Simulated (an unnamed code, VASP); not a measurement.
Na: VASP beside the unnamed code

```
Na
1.0
    -1.36023    2.18820    2.18820
     2.18820   -1.36023    2.18820
     2.18820    2.18820   -1.36023
Na
1
Direct
  0.00000 0.00000 0.00000
```

Alike in both runs: task single point; functional PBEsol; k mesh 18 × 18 × 18; occupations gaussian, width 0.15 eV; no spin polarisation.

|  | VASP | unnamed code |
| --- | --- | --- |
| version | VASP 6.6.1 | unnamed code |
| potentials or method | VASP PAW PBE potentials, release 64 (Na_pv) | scalar-relativistic, plane waves, PAW |
| plane-wave cutoff (eV) | 520 | 420 |
| valence electrons in the cell | 7 | 9 |

|  | VASP | unnamed code | unnamed code less VASP |
| --- | --- | --- | --- |
| gap on the k mesh at the Fermi level (eV) | none | none | - |
| pressure (GPa) | 0.2 | 0.1 | -0.05 |
| traceless stress, the component that is largest in VASP (GPa) | -0.33 | -0.33 | +0.001 |

VASP's potentials were made for PBE, not for PBEsol. A gap of «none» marks a metal or a gap that the smearing closes. The functional is the same, so the differences come from potentials, cutoffs and numerics. VASP's potentials hold 7 valence electrons a cell and the unnamed code's 9, so a difference there can come from the potentials and not from the codes.

Cost of the runs:

- unnamed code: 6.3 s of wall time on 1 thread of an Arm Neoverse V2, started by `dft run input.yaml --threads 1 --pin off --max-ram 2560MiB --backend cpu --events-out ev --progress --plain --runs-dir out`.

Each time is that of a single run on a host shared with other jobs, which can slow it. A run may also have computed things that aren't shown. The unnamed code was a development build.
